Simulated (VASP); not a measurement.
# NiO (Fm-3m) in VASP: notebook

NiO is run at these levels: LDA+U; tasks: single point.

All numbers are computed with VASP 6.6.1; they aren't measurements. Logs are shortened: lines on timing, memory, paths and dates and some standing lists are left out, and cuts for length are marked.

### Step 1. The cell of the first run

Symmetry: Fm-3m, No. 225, cubic system. Conventional cell: a = 4.183 Å, b = 4.183 Å, c = 4.183 Å, α = 90.00°, β = 90.00°, γ = 90.00°. Within 2.8 Å of Ni (site symmetry m-3m) lie 6 O at 2.09 Å. O (site symmetry m-3m) has 6 Ni at 2.09 Å within 2.8 Å.

### Step 2. Single point, LDA+U

Contents of INCAR:

```
ALGO = Normal ; EDIFF = 1E-7
ENCUT = 520 ; GGA = CA
ISIF = 2 ; ISMEAR = 0
LASPH = T ; LCHARG = F
LDAU = T ; LDAUJ = 0 0
LDAUL = 2 -1 ; LDAUPRINT = 1
LDAUTYPE = 2 ; LDAUU = 4 0
LMAXMIX = 4 ; LREAL = F
LWAVE = F ; NBANDS = 24
NELM = 150 ; PREC = Accurate
SIGMA = 0.05
```

Contents of KPOINTS:

```
k-points
0
Gamma
  8 8 8
```

Contents of POSCAR:

```
NiO
1.0
    0.0000000000      2.0913095100      2.0913095100
    2.0913095100      0.0000000000      2.0913095100
    4.1826190200      4.1826190200      0.0000000000
Ni O
2 2
Direct
    0.0000000000      0.0000000000      0.0000000000
    0.0000000000      0.0000000000      0.5000000000
    0.5000000000      0.5000000000      0.2500000000
    0.5000000000      0.5000000000      0.7500000000
```

Potentials or basis: VASP PAW LDA potentials, release 64 (Ni, O).

On the command line:

```bash
$ cat potpaw_LDA.64/Ni/POTCAR potpaw_LDA.64/O/POTCAR > POTCAR
$ mpirun -np 1 vasp_std > vasp.out
```

OUTCAR:

```text
EDIFF = 1E-7
   ENCUT = 520
   GGA = CA
   ISIF = 2
   ISMEAR = 0
   LASPH = T
   LREAL = F
   NELM = 150
   PREC = Accurate

 ion  position               nearest neighbor table
   1  0.000  0.000  0.000-   4 2.09   3 2.09   4 2.09   3 2.09   4 2.09   3 2.09   2 2.96   2 2.96
                             2 2.96   2 2.96   2 2.96   2 2.96
   2  0.000  0.000  0.500-   3 2.09   3 2.09   4 2.09   3 2.09   4 2.09   4 2.09   1 2.96   1 2.96
                             1 2.96   1 2.96   1 2.96   1 2.96
   3  0.500  0.500  0.250-   1 2.09   1 2.09   2 2.09   1 2.09   2 2.09   2 2.09
   4  0.500  0.500  0.750-   2 2.09   1 2.09   2 2.09   1 2.09   2 2.09   1 2.09

  LATTYP: Found a trigonal (rhomboedric) cell.
 ALAT       =     5.1226411937
 COS(alpha) =     0.8333333333

  Lattice vectors:

 A1 = (   4.1826190200,   2.0913095100,  -2.0913095100)
 A2 = (   2.0913095100,   2.0913095100,  -4.1826190200)
 A3 = (   2.0913095100,   4.1826190200,  -2.0913095100)

Analysis of symmetry for initial positions (statically):
=====================================================================
 Subroutine PRICEL returns following result:

  LATTYP: Found a face centered cubic cell.
 ALAT       =     4.1826190200

  Lattice vectors:

 A1 = (   0.0000000000,   2.0913095100,   2.0913095100)
 A2 = (   2.0913095100,   0.0000000000,   2.0913095100)
 A3 = (   2.0913095100,   2.0913095100,   0.0000000000)

   2 primitive cells build up your supercell.

 Routine SETGRP: Setting up the symmetry group for a
 trigonal (rhombohedral) supercell.

 Subroutine GETGRP returns: Found 12 space group operations
 (whereof 12 operations were pure point group operations)
 out of a pool of 12 trial point group operations.

The static configuration has the point symmetry D_3d.

Analysis of symmetry for dynamics (positions and initial velocities):
=====================================================================
 Subroutine PRICEL returns following result:

  LATTYP: Found a face centered cubic cell.
 ALAT       =     4.1826190200

[... 190 lines left out ...]

atom =   2  type =  1  l = 2

 onsite density matrix

spin component  1

  0.9678  0.0000 -0.0001  0.0000 -0.0000
  0.0000  0.9678 -0.0000 -0.0000  0.0001
 -0.0001 -0.0000  0.6728 -0.0000 -0.0000
  0.0000 -0.0000 -0.0000  0.9678 -0.0001
 -0.0000  0.0001 -0.0000 -0.0001  0.6728

spin component  2

  0.9678  0.0000 -0.0001  0.0000 -0.0000
  0.0000  0.9678 -0.0000 -0.0000  0.0001
 -0.0001 -0.0000  0.6728 -0.0000 -0.0000
  0.0000 -0.0000 -0.0000  0.9678 -0.0001
 -0.0000  0.0001 -0.0000 -0.0001  0.6728

 occupancies and eigenvectors

  o =  0.6728  v =  0.0003  0.0002  0.9999  0.0002  0.0117  0.0000  0.0000  0.0000  0.0000  0.0000      0.0000  0.0000  0.0000  0.0000  0.0000  0.0000  0.0000  0.0000  0.0000  0.0000
  o =  0.6728  v =  0.0000  0.0000  0.0000  0.0000  0.0000  0.0003  0.0002  0.9999  0.0002  0.0117      0.0000  0.0000  0.0000  0.0000  0.0000  0.0000  0.0000  0.0000  0.0000  0.0000
  o =  0.6728  v = -0.0000 -0.0003 -0.0117  0.0003  0.9999  0.0000  0.0000  0.0000  0.0000  0.0000      0.0000  0.0000  0.0000  0.0000  0.0000  0.0000  0.0000  0.0000  0.0000  0.0000
  o =  0.6728  v =  0.0000  0.0000  0.0000  0.0000  0.0000 -0.0000 -0.0003 -0.0117  0.0003  0.9999      0.0000  0.0000  0.0000  0.0000  0.0000  0.0000  0.0000  0.0000  0.0000  0.0000
  o =  0.9678  v =  0.0000  0.0000  0.0000  0.0000  0.0000  0.5774 -0.5774  0.0000 -0.5774 -0.0000      0.0000  0.0000  0.0000  0.0000  0.0000  0.0000  0.0000  0.0000  0.0000  0.0000
  o =  0.9678  v =  0.5774 -0.5774  0.0000 -0.5774 -0.0000  0.0000  0.0000  0.0000  0.0000  0.0000      0.0000  0.0000  0.0000  0.0000  0.0000  0.0000  0.0000  0.0000  0.0000  0.0000
  o =  0.9678  v =  0.0000  0.0000  0.0000  0.0000  0.0000 -0.5236 -0.8044  0.0003  0.2808 -0.0003      0.0000  0.0000  0.0000  0.0000  0.0000  0.0000  0.0000  0.0000  0.0000  0.0000
  o =  0.9678  v = -0.5236 -0.8044  0.0003  0.2808 -0.0003  0.0000  0.0000  0.0000  0.0000  0.0000      0.0000  0.0000  0.0000  0.0000  0.0000  0.0000  0.0000  0.0000  0.0000  0.0000
  o =  0.9678  v =  0.6265 -0.1402 -0.0003  0.7667 -0.0003  0.0000  0.0000  0.0000  0.0000  0.0000      0.0000  0.0000  0.0000  0.0000  0.0000  0.0000  0.0000  0.0000  0.0000  0.0000
  o =  0.9678  v =  0.0000  0.0000  0.0000  0.0000  0.0000  0.6265 -0.1402 -0.0003  0.7667 -0.0003      0.0000  0.0000  0.0000  0.0000  0.0000  0.0000  0.0000  0.0000  0.0000  0.0000

 number of electron      32.0000011 magnetization

 Free energy of the ion-electron system (eV)
  ---------------------------------------------------
  ext. energy  EPLUGINS =         0.00000000
  ---------------------------------------------------
  free energy    TOTEN  =       -22.03912159 eV

  energy without entropy =      -22.03116197  energy(sigma->0) =      -22.03514178

 E-fermi :   7.0929     XC(G=0): -13.1238

 val. band max:        7.0832645468   @ k =  -0.1250  -0.1250   0.2500
 cond. band min:       7.0947001912   @ k =  -0.1250   0.3750   0.1250
 fundamental gap:      0.0114356444
 Fermi energy:         7.0928714518

 k-point     1 :       0.0000    0.0000    0.0000
  band No.  band energies     occupation
      1     -12.7873      2.00000
      2     -11.4003      2.00000
      3      -1.0013      2.00000
      4       1.6764      2.00000
      5       1.6764      2.00000
      6       4.1372      2.00000
[... 637 lines left out ...]
     23      18.8517      0.00000
     24      21.1002      0.00000

 [... further k-points ...]
[... 5 lines left out ...]
  --------------------------------------------------------------------------------------
  -------------------------------------------------------------------------------------
  Total       -6.0944001     -6.0944001     -6.0944001     -0.0024606      0.0024606      0.0024606
  in kB     -266.8865057   -266.8865057   -266.8865057     -0.1077545      0.1077545      0.1077545
  external PRESSURE =    -266.8865057 kB  Pullay stress =       0.0000000 kB

 VOLUME and BASIS-vectors are now :
 -----------------------------------------------------------------------------
  energy-cutoff  :      520.00
  volume of cell :       36.59
      direct lattice vectors                 reciprocal lattice vectors
     0.000000000  2.091309510  2.091309510    -0.239084649  0.239084649  0.239084649
     2.091309510  0.000000000  2.091309510     0.239084649 -0.239084649  0.239084649
     4.182619020  4.182619020  0.000000000     0.119542324  0.119542324 -0.119542324

 POSITION                                       TOTAL-FORCE (eV/Angst)
 -----------------------------------------------------------------------------------
      0.00000      0.00000      0.00000         0.000000      0.000000      0.000000
      2.09131      2.09131      0.00000        -0.000000      0.000000     -0.000000
      2.09131      2.09131      2.09131        -0.000000     -0.000000      0.000000
      4.18262      4.18262      2.09131         0.000000      0.000000     -0.000000
 -----------------------------------------------------------------------------------
    total drift:                                0.000000     -0.000000     -0.000000

  FREE ENERGIE OF THE ION-ELECTRON SYSTEM (eV)
  ---------------------------------------------------
  free  energy   TOTEN  =       -22.0391215908 eV

  energy  without entropy=      -22.0311619666  energy(sigma->0) =      -22.03514178
```

OSZICAR:

```text
N       E                     dE             d eps       ncg     rms          rms(c)
DAV:   1     0.239065987688E+03    0.23907E+03   -0.15355E+04  3240   0.177E+03
DAV:   2    -0.230067862465E+01   -0.24137E+03   -0.21971E+03  3416   0.355E+02
DAV:   3    -0.240029416724E+02   -0.21702E+02   -0.20869E+02  3600   0.124E+02
DAV:   4    -0.243827517732E+02   -0.37981E+00   -0.37910E+00  3544   0.168E+01
DAV:   5    -0.243920362292E+02   -0.92845E-02   -0.92842E-02  3688   0.251E+00    0.178E+01
DAV:   6    -0.242566589593E+02    0.13538E+00   -0.16083E+01  4064   0.802E+01    0.184E+01
DAV:   7    -0.219161138178E+02    0.23405E+01   -0.60465E+00  3280   0.689E+01    0.683E+00
DAV:   8    -0.220301301243E+02   -0.11402E+00   -0.10131E+00  3872   0.145E+01    0.186E+00
DAV:   9    -0.220392418209E+02   -0.91117E-02   -0.10893E-01  3376   0.299E+00    0.329E-01
DAV:  10    -0.220389229542E+02    0.31887E-03   -0.88322E-03  3640   0.159E+00    0.110E-01
DAV:  11    -0.220391308854E+02   -0.20793E-03   -0.56169E-04  4088   0.503E-01    0.377E-02
DAV:  12    -0.220391209849E+02    0.99005E-05   -0.12569E-04  3664   0.215E-01    0.110E-02
DAV:  13    -0.220391217172E+02   -0.73232E-06   -0.25808E-05  3424   0.554E-02    0.752E-03
DAV:  14    -0.220391216826E+02    0.34695E-07   -0.10776E-06  3864   0.827E-03    0.317E-03
DAV:  15    -0.220391215820E+02    0.10052E-06   -0.16980E-07  2576   0.110E-02    0.672E-04
DAV:  16    -0.220391215908E+02   -0.87434E-08   -0.80012E-08  1728   0.203E-03
   1 F= -.22039122E+02 E0= -.22035142E+02  d E =-.795962E-02
```

stdout:

```text
POSCAR found type information on POSCAR NiO
 POSCAR found :  2 types and       4 ions
 scaLAPACK will be used
 LDA part: xc-table for (Slater(with rela. corr.)+CA(PZ))
 , standard interpolation
 POSCAR, INCAR and KPOINTS ok, starting setup
 FFT: planning ... GRIDC
 FFT: planning ... GRID_SOFT
 FFT: planning ... GRID
 WAVECAR not read
 entering main loop
```

Wall time 42 s (1 thread of AMD EPYC 9R14 (Zen 4), shared host); peak memory 0.15 GiB.

What came out:

| Property | Result |
| --- | --- |
| Free energy | -22.0391 eV |
| Pressure | -26.7 GPa |
| Band gap on the k mesh | zero (band 16 reaches 7.25 eV, above the bottom of band 17 at 6.77 eV) |

Eigenvalues of the final occupation matrices:
```csv
site,spin,trace,eigenvalues
site 1 d,1,4.25,0.67 0.67 0.97 0.97 0.97
site 1 d,2,4.25,0.67 0.67 0.97 0.97 0.97
site 2 d,1,4.25,0.67 0.67 0.97 0.97 0.97
site 2 d,2,4.25,0.67 0.67 0.97 0.97 0.97
```

Caveat: the run has no spin polarisation; U without spin polarisation on a metal has little footing. Spin polarisation is off, so any magnetic state and its effect on volume and gap are missing.

### Step 3. Single point, LDA+U

Contents of INCAR:

```
ALGO = Normal ; EDIFF = 1E-6
ENCUT = 600 ; GGA = CA
GGA_COMPAT = F ; ISIF = 2
ISMEAR = 0 ; LASPH = T
LCHARG = F ; LDAU = T
LDAUJ = 0 0 ; LDAUL = 2 -1
LDAUPRINT = 1 ; LDAUTYPE = 2
LDAUU = 4 0 ; LMAXMIX = 4
LREAL = F ; LWAVE = F
NBANDS = 32 ; NELM = 200
PREC = Accurate ; SIGMA = 0.05
```

KPOINTS is that of step 2.

POSCAR is that of step 2.

Potentials or basis: VASP PAW LDA potentials, release 64 (Ni_sv_GW, O).

On the command line:

```bash
$ cat potpaw_LDA.64/Ni_sv_GW/POTCAR potpaw_LDA.64/O/POTCAR > POTCAR
$ mpirun -np 1 vasp_std > vasp.out
```

Run time: 66 s. Hardware: 1 thread of Intel Xeon Platinum 8488C (Sapphire Rapids), shared host; peak memory 0.22 GiB.

It converged, with:

- Free energy: -22.4874 eV
- Pressure: -23.6 GPa
- Band gap on the k mesh: zero (band 24 reaches 6.59 eV, above the bottom of band 25 at 6.11 eV)

Levels at points of the mesh, in eV from the Fermi level:
```tsv
k point	band 21	band 22	band 23	band 24	band 25	band 26	band 27	band 28
(0.00, 0.00, 0.00)	-2.03	-1.61	-1.61	-1.59	1.26	1.26	1.69	5.62
(0.50, 0.00, 0.00)	-1.85	-1.59	-1.21	-0.65	1.26	1.26	5.62	6.33
(0.00, 0.00, 0.50)	-2.14	-2.14	0.14	0.14	0.14	0.14	4.31	4.31
(0.50, 0.00, 0.50)	-1.71	-1.71	0.07	0.07	0.07	0.07	7.52	7.52
```

Eigenvalues of the final occupation matrices:
```
    site  spin  trace               eigenvalues
site 1 d     1   3.97  0.61 0.61 0.92 0.92 0.92
site 1 d     2   3.97  0.61 0.61 0.92 0.92 0.92
site 2 d     1   3.97  0.61 0.61 0.92 0.92 0.92
site 2 d     2   3.97  0.61 0.61 0.92 0.92 0.92
```

Caveat: the run has no spin polarisation; U without spin polarisation on a metal has little footing.
